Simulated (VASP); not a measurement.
# InAs (Fm-3m) in VASP: a series of runs

InAs is run at these levels: r2SCAN+rVV10; tasks: single point, relaxation of cell and atoms.

All numbers are computed with VASP 6.6.1; they aren't measurements. Logs are shortened: lines on timing, memory, paths and dates and some standing lists are left out, and cuts for length are marked.

## 1. The cell of the first run

The structure is cubic, space group Fm-3m (No. 225). Conventional cell: a = 5.507 Å, b = 5.507 Å, c = 5.507 Å, α = 90.00°, β = 90.00°, γ = 90.00°. Within 3.6 Å of In (site symmetry m-3m) lie 6 As at 2.75 Å. As (site symmetry m-3m) has 6 In at 2.75 Å within 3.6 Å.

## 2. Single point, r2SCAN+rVV10

Input file POSCAR:

```
InAs
1.0
    0.0000000000      2.7535100108      2.7535100108
    2.7535100108      0.0000000000      2.7535100108
    2.7535100108      2.7535100108      0.0000000000
In As
1 1
Direct
    0.5000000000      0.5000000000      0.5000000000
    0.0000000000      0.0000000000      0.0000000000
```

Input file INCAR.step1:

```
PREC = Accurate
ENCUT = 560
ISMEAR = 0
SIGMA = 0.1
LREAL = False
LASPH = True
NELM = 120
NBANDS = 21
GGA = PE
ALGO = Normal
EDIFF = 1E-5
LWAVE = True
LCHARG = False
GGA_COMPAT = False
```

Input file INCAR.step2:

```
PREC = Accurate
ENCUT = 560
EDIFF = 1E-6
ISMEAR = 0
SIGMA = 0.1
LREAL = False
LASPH = True
NELM = 120
ALGO = Normal
ISIF = 2
LWAVE = False
LCHARG = False
METAGGA = R2SCAN
LMIXTAU = True
LUSE_VDW = True
IVDW_NL = 2
BPARAM = 11.95
CPARAM = 0.0093
NBANDS = 21
ISTART = 1
GGA_COMPAT = False
```

Input file KPOINTS:

```
Automatic mesh
0
Gamma
  14 14 14
```

Potentials or basis: VASP PAW PBE potentials, release 64 (In_d, As_d).

Command:

```console
$ cat potpaw_PBE.64/In_d/POTCAR potpaw_PBE.64/As_d/POTCAR > POTCAR
$ cp INCAR.step1 INCAR
$ mpirun -np 1 vasp_std > vasp.out
$ cp INCAR.step2 INCAR
$ mpirun -np 1 vasp_std > vasp.out
```

OUTCAR:

```text
PREC = Accurate
   ENCUT = 560
   EDIFF = 1E-6
   ISMEAR = 0
   LREAL = False
   LASPH = True
   NELM = 120
   ISIF = 2
   METAGGA = R2SCAN
   IVDW_NL = 2
   BPARAM = 11.95
   ISTART = 1

 ion  position               nearest neighbor table
   1  0.500  0.500  0.500-   2 2.75   2 2.75   2 2.75   2 2.75   2 2.75   2 2.75
   2  0.000  0.000  0.000-   1 2.75   1 2.75   1 2.75   1 2.75   1 2.75   1 2.75

  LATTYP: Found a face centered cubic cell.
 ALAT       =     5.5070200216

  Lattice vectors:

 A1 = (   0.0000000000,   2.7535100108,   2.7535100108)
 A2 = (   2.7535100108,   0.0000000000,   2.7535100108)
 A3 = (   2.7535100108,   2.7535100108,   0.0000000000)

Analysis of symmetry for initial positions (statically):
=====================================================================
 Subroutine PRICEL returns:
 Original cell was already a primitive cell.

 Routine SETGRP: Setting up the symmetry group for a
 face centered cubic supercell.

 Subroutine GETGRP returns: Found 48 space group operations
 (whereof 48 operations were pure point group operations)
 out of a pool of 48 trial point group operations.

The static configuration has the point symmetry O_h .

Analysis of symmetry for dynamics (positions and initial velocities):
=====================================================================
 Subroutine PRICEL returns:
 Original cell was already a primitive cell.

 Routine SETGRP: Setting up the symmetry group for a
 face centered cubic supercell.

 Subroutine GETGRP returns: Found 48 space group operations
 (whereof 48 operations were pure point group operations)
 out of a pool of 48 trial point group operations.

The dynamic configuration has the point symmetry O_h .

 Subroutine INISYM returns: Found 48 space group operations
 (whereof 48 operations are pure point group operations),
 and found     1 'primitive' translations

----------------------------------------------------------------------------------------

                                     Primitive cell

  volume of cell :      41.7532

  direct lattice vectors                    reciprocal lattice vectors
     0.000000000  2.753510011  2.753510011    -0.181586411  0.181586411  0.181586411
     2.753510011  0.000000000  2.753510011     0.181586411 -0.181586411  0.181586411
[... 75 lines left out ...]
 SYSTEM =  unknown system
   PREC   = accura    normal or accurate (medium, high low for compatibility)
   ISTART =      1    job   : 0-new  1-cont  2-samecut
   ICHARG =      0    charge: 1-file 2-atom 10-const
   ISPIN  =      1    spin polarized calculation?
   LNONCOLLINEAR =      F non collinear calculations
   LSORBIT =      F    spin-orbit coupling
   LASPH  =      T    aspherical Exc in radial PAW
   ENCUT  =  560.0 eV  41.16 Ry    6.42 a.u.   7.51  7.51  7.51*2*pi/ulx,y,z
   NELM   =    120;   NELMIN=  2; NELMDL=  0     # of ELM steps
   EDIFF  = 0.1E-05   stopping-criterion for ELM
   LREAL  =      F    real-space projection
   EDIFFG = 0.1E-04   stopping-criterion for IOM
   NSW    =      0    number of steps for IOM
   IBRION =     -1    ionic relax: 0-MD 1-quasi-New 2-CG
   NFREE  =      0    steps in history (QN), initial steepest desc. (CG)
   ISIF   =      2    stress and relaxation
   ISYM   =      2    0-nonsym 1-usesym 2-fastsym
   POTIM  = 0.5000    time-step for ionic-motion
   TEBEG  =    0.0;   TEEND  =   0.0 temperature during run
   PSTRESS=    0.0 pullay stress
   NELECT =      28.0000    total number of electrons
   NUPDOWN=      -1.0000    fix difference up-down
   EMIN   =  10.00;   EMAX   =-10.00  energy-range for DOS
   EFERMI =   0.00;   METHOD = LEGACY
   ISMEAR =     0;   SIGMA  =   0.10  broadening in eV -4-tet -1-fermi 0-gaus
   EFERMI_NEDOS =   21; number of points for ismear=-14 and -15
   IALGO  =     38    algorithm
   IMIX   =      4    mixing-type and parameters
     AMIX     =   0.40;   BMIX     =  1.00
     AMIX_MAG =   1.60;   BMIX_MAG =  1.00
  volume/ion in A,a.u.               =      20.88       140.88
  Fermi-wavevector in a.u.,A,eV,Ry     =   1.432949  2.707882 27.937440  2.053344
  Thomas-Fermi vector in A             =   2.552521
   LORBIT       =      0    0 simple, 1 ext, 2 COOP (PROOUT), +10 PAW based schemes
   METAGGA = R2SCAN    functional components
   LHFCALC =     F    Hartree Fock is set to
   AEXX    =    0.0000 exact exchange contribution
   IVDW_NL    =     2    kernel type
   BPARAM     =11.9500
   IVDW    =     0    specifies the selected vdW correction
   LEPSILON=     F    determine dielectric tensor
   LRPA    =     F    only Hartree local field effects (RPA)
 non-spin polarized calculation
 Gauss-broadening in eV      SIGMA  =   0.10
  energy-cutoff  :      560.00
  volume of cell :       41.75
 maximum number of plane-waves:      1283
   NGX = 15   NGY = 15   NGZ = 15

 number of electron      27.9999991 magnetization

 Free energy of the ion-electron system (eV)
  ---------------------------------------------------
  ext. energy  EPLUGINS =         0.00000000
  ---------------------------------------------------
  free energy    TOTEN  =       -36.77005022 eV

  energy without entropy =      -36.76450428  energy(sigma->0) =      -36.76727725

 E-fermi :   6.3994     XC(G=0): -11.9520

 val. band max:        6.3915867088   @ k =   0.3571   0.1429   0.0714
 cond. band min:       6.4061038577   @ k =  -0.3571   0.1429   0.0000
 fundamental gap:      0.0145171489
 Fermi energy:         6.3994365253

 k-point     1 :       0.0000    0.0000    0.0000
  band No.  band energies     occupation
      1     -29.4437      2.00000
      2     -29.4437      2.00000
      3     -29.4292      2.00000
      4     -29.4292      2.00000
      5     -29.4292      2.00000
      6      -8.5931      2.00000
[... 565 lines left out ...]
     20      17.3720      0.00000
     21      17.6658      0.00000

 [... further k-points ...]
[... 5 lines left out ...]
  --------------------------------------------------------------------------------------
  -------------------------------------------------------------------------------------
  Total        1.9885823      1.9885823      1.9885823      0.0000000      0.0000000      0.0000000
  in kB       76.3069657     76.3069657     76.3069657      0.0000000      0.0000000      0.0000000
  external PRESSURE =      76.3069657 kB  Pullay stress =       0.0000000 kB

 VOLUME and BASIS-vectors are now :
 -----------------------------------------------------------------------------
  energy-cutoff  :      560.00
  volume of cell :       41.75
      direct lattice vectors                 reciprocal lattice vectors
     0.000000000  2.753510011  2.753510011    -0.181586411  0.181586411  0.181586411
     2.753510011  0.000000000  2.753510011     0.181586411 -0.181586411  0.181586411
     2.753510011  2.753510011  0.000000000     0.181586411  0.181586411 -0.181586411

 POSITION                                       TOTAL-FORCE (eV/Angst)
 -----------------------------------------------------------------------------------
      2.75351      2.75351      2.75351         0.000000      0.000000      0.000000
      0.00000      0.00000      0.00000        -0.000000     -0.000000     -0.000000
 -----------------------------------------------------------------------------------
    total drift:                                0.000000      0.000000      0.000000

  FREE ENERGIE OF THE ION-ELECTRON SYSTEM (eV)
  ---------------------------------------------------
  free  energy   TOTEN  =       -36.7700502198 eV

  energy  without entropy=      -36.7645042840  energy(sigma->0) =      -36.76727725
```

OUTCAR.step1:

```text
PREC = Accurate
   ENCUT = 560
   ISMEAR = 0
   LREAL = False
   LASPH = True
[... 797 lines left out ...]
      2.75351      2.75351      2.75351         0.000000      0.000000     -0.000000
      0.00000      0.00000      0.00000        -0.000000      0.000000      0.000000
 -----------------------------------------------------------------------------------
    total drift:                                0.000000      0.000000      0.000000

  FREE ENERGIE OF THE ION-ELECTRON SYSTEM (eV)
  ---------------------------------------------------
  free  energy   TOTEN  =        -7.1565755889 eV

  energy  without entropy=       -7.1510403661  energy(sigma->0) =       -7.15380798
```

It took 7.8 min on 1 thread of AMD EPYC 7R13 (Zen 3), shared host; peak memory 0.32 GiB.

What came out:

```
Free energy            : -36.7701 eV
Pressure               : 7.6 GPa
Band gap on the k mesh : zero (bands 14 and 15 overlap by 3.04 eV)
```

Caveat: the cell stands under pressure; the PAW data sets were made with another functional, which shifts forces and pressure a little; spin-orbit coupling is left out, which moves the levels of the heavy elements.

## 3. Relaxation of cell and atoms, r2SCAN+rVV10, target pressure 12.5 GPa, at which the enthalpy is minimised

This run uses another cell than the first one, of 23.82 Å³/atom.

Input file POSCAR:

```
InAs
1.0
    0.0000000000      2.8773040000      2.8773040000
    2.8773040000      0.0000000000      2.8773040000
    2.8773040000      2.8773040000      0.0000000000
In As
1 1
Direct
    0.5000000000      0.5000000000      0.5000000000
    0.0000000000      0.0000000000      0.0000000000
```

Input file INCAR.step1:

```
SYSTEM = InAs
PREC = Accurate ; ENCUT = 550
ISMEAR = 0 ; SIGMA = 0.1
LREAL = .False. ; LASPH = .True.
NELM = 120 ; GGA = PE
ALGO = Normal ; EDIFF = 1E-5
LWAVE = .True. ; LCHARG = .False.
GGA_COMPAT = .False. ; IBRION = 2
ISIF = 3 ; EDIFFG = -0.005
NELMIN = 4 ; NSW = 100
```

Input file INCAR.step2:

```
SYSTEM = InAs
PREC = Accurate ; ENCUT = 550
EDIFF = 1E-7 ; ISMEAR = 0
SIGMA = 0.1 ; LREAL = .False.
LASPH = .True. ; NELM = 120
ALGO = Normal ; ISIF = 3
LWAVE = .False. ; LCHARG = .False.
METAGGA = R2SCAN ; LMIXTAU = .True.
LUSE_VDW = .True. ; IVDW_NL = 2
BPARAM = 11.95 ; CPARAM = 0.0093
IBRION = 2 ; NSW = 100
EDIFFG = -0.002 ; PSTRESS = 125.0
ISTART = 1 ; GGA_COMPAT = .False.
NELMIN = 4
```

Input file KPOINTS:

```
regular mesh
0
Gamma
  12 12 12
  0 0 0
```

Potentials or basis: VASP PAW PBE potentials, release 64 (In_d, As).

Command:

```console
$ cat potpaw_PBE.64/In_d/POTCAR potpaw_PBE.64/As/POTCAR > POTCAR
$ cp INCAR.step1 INCAR
$ mpirun -np 1 vasp_std > vasp.out
$ cp INCAR.step2 INCAR
$ mpirun -np 1 vasp_std > vasp.out
```

OUTCAR:

```text
SYSTEM = InAs
   PREC = Accurate
   ENCUT = 550
   EDIFF = 1E-7
   ISMEAR = 0
   LREAL = .False.
   LASPH = .True.
   NELM = 120
   ISIF = 3
   METAGGA = R2SCAN
   IVDW_NL = 2
   BPARAM = 11.95
   IBRION = 2
   NSW = 100
   EDIFFG = -0.002
   PSTRESS = 125.0
   ISTART = 1
   NELMIN = 4

 ion  position               nearest neighbor table
   1  0.500  0.500  0.500-   2 2.88   2 2.88   2 2.88   2 2.88   2 2.88   2 2.88
   2  0.000  0.000  0.000-   1 2.88   1 2.88   1 2.88   1 2.88   1 2.88   1 2.88

  LATTYP: Found a face centered cubic cell.
 ALAT       =     5.7546080000

  Lattice vectors:

 A1 = (   0.0000000000,   2.8773040000,   2.8773040000)
 A2 = (   2.8773040000,   0.0000000000,   2.8773040000)
 A3 = (   2.8773040000,   2.8773040000,   0.0000000000)

Analysis of symmetry for initial positions (statically):
=====================================================================
 Subroutine PRICEL returns:
 Original cell was already a primitive cell.

 Routine SETGRP: Setting up the symmetry group for a
 face centered cubic supercell.

 Subroutine GETGRP returns: Found 48 space group operations
 (whereof 48 operations were pure point group operations)
 out of a pool of 48 trial point group operations.

The static configuration has the point symmetry O_h .

Analysis of symmetry for dynamics (positions and initial velocities):
=====================================================================
 Subroutine PRICEL returns:
 Original cell was already a primitive cell.

 Routine SETGRP: Setting up the symmetry group for a
 face centered cubic supercell.

 Subroutine GETGRP returns: Found 48 space group operations
 (whereof 48 operations were pure point group operations)
 out of a pool of 48 trial point group operations.

The dynamic configuration has the point symmetry O_h .

 Subroutine INISYM returns: Found 48 space group operations
 (whereof 48 operations are pure point group operations),
 and found     1 'primitive' translations
[... 124 lines left out ...]
   BPARAM     =11.9500
   IVDW    =     0    specifies the selected vdW correction
   LEPSILON=     F    determine dielectric tensor
   LRPA    =     F    only Hartree local field effects (RPA)
 conjugate gradient relaxation of ions
 non-spin polarized calculation
 Gauss-broadening in eV      SIGMA  =   0.10
  energy-cutoff  :      550.00
  volume of cell :       47.64
 maximum number of plane-waves:      1411
   NGX = 15   NGY = 15   NGZ = 15

--------------------------------------- Ionic step        1  -------------------------------------------

 number of electron      17.9999993 magnetization

 Free energy of the ion-electron system (eV)
  ---------------------------------------------------
  ext. energy  EPLUGINS =         0.00000000
  ---------------------------------------------------
  free energy    TOTEN  =       -37.11511475 eV

  energy without entropy =      -37.10946790  energy(sigma->0) =      -37.11229133

------------------------ aborting loop because EDIFF is reached ----------------------------------------

  FORCE on cell =-STRESS in cart. coord.  units (eV):
  Direction    XX          YY          ZZ          XY          YZ          ZX
  --------------------------------------------------------------------------------------
  -------------------------------------------------------------------------------------
  Total       -0.9370392     -0.9370392     -0.9370392     -0.0000000     -0.0000000      0.0000000
  in kB      -31.5123734    -31.5123734    -31.5123734     -0.0000000     -0.0000000      0.0000000
  external PRESSURE =    -156.5123734 kB  Pullay stress =     125.0000000 kB
[... 25 lines left out ...]
--------------------------------------- Ionic step        2  -------------------------------------------

 number of electron      18.0000002 magnetization

 E-fermi :  10.6759     XC(G=0): -12.5710

 val. band max:       10.5231934652   @ k =   0.3333   0.0000   0.0000
 cond. band min:      10.7003588037   @ k =  -0.4167   0.0833   0.0000
 fundamental gap:      0.1771653385
 Fermi energy:        10.6758655626

 k-point     1 :       0.0000    0.0000    0.0000
  band No.  band energies     occupation
      1      -5.1998      2.00000
      2      -5.1005      2.00000
      3      -5.1005      2.00000
      4      -5.0428      2.00000
      5      -5.0428      2.00000
      6      -5.0428      2.00000
      7       9.9921      2.00000
      8       9.9921      2.00000
      9       9.9921      2.00000
     10      13.6962      0.00000
     11      18.4675      0.00000
     12      18.4675      0.00000
     13      18.4675      0.00000
[... 557 lines left out ...]
--------------------------------------- Ionic step        7  -------------------------------------------

 number of electron      18.0000001 magnetization

 Free energy of the ion-electron system (eV)
  ---------------------------------------------------
  ext. energy  EPLUGINS =         0.00000000
  ---------------------------------------------------
  free energy    TOTEN  =       -36.95521175 eV

  energy without entropy =      -36.95234328  energy(sigma->0) =      -36.95377751

 E-fermi :   7.8613     XC(G=0): -11.5644

 val. band max:        7.8228289994   @ k =   0.4167   0.3333   0.0833
 cond. band min:       7.9269047162   @ k =  -0.4167   0.0833   0.0000
 fundamental gap:      0.1040757168
 Fermi energy:         7.8612610902

 k-point     1 :       0.0000    0.0000    0.0000
  band No.  band energies     occupation
      1      -7.3236      2.00000
      2      -7.3236      2.00000
      3      -7.2767      2.00000
      4      -7.2767      2.00000
      5      -7.2767      2.00000
      6      -6.0858      2.00000
      7       7.4570      2.00000
      8       7.4570      2.00000
      9       7.4570      2.00000
     10       9.0284      0.00000
     11      15.5760      0.00000
     12      15.5760      0.00000
     13      15.5760      0.00000
[... 401 lines left out ...]
  energy  without entropy=      -36.9523432766  energy(sigma->0) =      -36.95377751

  enthalpy is  TOTEN    =       -33.8227597588 eV   P V=        3.1324519863

 reached required accuracy - stopping structural energy minimisation
```

OUTCAR.step1:

```text
SYSTEM = InAs
   PREC = Accurate
   ENCUT = 550
   ISMEAR = 0
   LREAL = .False.
   LASPH = .True.
   NELM = 120
   GGA = PE
   EDIFF = 1E-5
   IBRION = 2
[... 783 lines left out ...]
  -------------------------------------------------------------------------------------
  Total       -0.0022258     -0.0022258     -0.0022258     -0.0000000     -0.0000000      0.0000000
  in kB       -0.0749357     -0.0749357     -0.0749357     -0.0000000     -0.0000000      0.0000000
  external PRESSURE =      -0.0749357 kB  Pullay stress =       0.0000000 kB
[... 17 lines left out ...]
  FREE ENERGIE OF THE ION-ELECTRON SYSTEM (eV)
  ---------------------------------------------------
  free  energy   TOTEN  =        -7.3190377719 eV

  energy  without entropy=       -7.3116527194  energy(sigma->0) =       -7.31534525

 reached required accuracy - stopping structural energy minimisation
```

Run time: 39 min. Hardware: 1 thread of Oxide Virtual Turin-like, shared host; peak memory 0.34 GiB.

What came out:

| Property | Result |
| --- | --- |
| Free energy | -36.9552 eV |
| Relaxed volume | 20.07 Å³/atom |
| Relaxed cell | a = 3.844 Å, b = 3.844 Å, c = 3.844 Å, α = 60.00°, β = 60.00°, γ = 60.00° |
| Space group after relaxing (to 0.1 Å) | Fm-3m (No. 225) |
| Energy change on relaxing (the run minimises the enthalpy) | +80.0 meV/atom |
| Ionic steps | 7 |
| Pressure after relaxing | 12.5 GPa |
| Band gap on the k mesh | zero (bands 9 and 10 overlap by 3.04 eV) |

The path:
| step | energy change (eV) | largest force (eV/Å) | pressure (GPa) | volume (Å³) |
| --- | --- | --- | --- | --- |
| 1 | 0.0000 | 0.0000 | -3.15 | 47.64 |
| 2 | 1.3473 | 0.0000 | 48.72 | 33.33 |
| 3 | 0.1391 | 0.0000 | 11.63 | 40.43 |
| 4 | 0.1551 | 0.0000 | 12.31 | 40.21 |
| 5 | 0.1661 | 0.0000 | 12.77 | 40.07 |
| 6 | 0.1524 | 0.0000 | 12.20 | 40.25 |
| 7 | 0.1599 | 0.0000 | 12.51 | 40.15 |

Final structure:
```
CELL_PARAMETERS angstrom
0.00000 2.71781 2.71781
2.71781 0.00000 2.71781
2.71781 2.71781 0.00000
ATOMIC_POSITIONS crystal
In 0.50000 0.50000 0.50000
As 0.00000 0.00000 0.00000
```

Levels at points of the mesh, in eV from the Fermi level:
```tsv
k point	band 6	band 7	band 8	band 9	band 10	band 11	band 12	band 13
(0.00, 0.00, 0.00)	-13.95	-0.40	-0.40	-0.40	1.17	7.71	7.71	7.71
(0.50, 0.00, 0.00)	-11.62	-7.72	0.17	0.17	2.70	3.56	3.56	6.04
(0.50, 0.50, 0.00)	-10.09	-6.04	-2.99	-2.99	-2.65	3.91	11.36	11.36
```

Caveat: the cell is relaxed towards a set pressure, so the run minimises the enthalpy, not the energy; the volume moved by over 15 % at a fixed basis, so the end points are rough; the PAW data sets were made with another functional, which shifts forces and pressure a little; spin-orbit coupling is left out, which moves the levels of the heavy elements.

The gap in the log of VASP goes by the Fermi energy; the results here count the filled bands.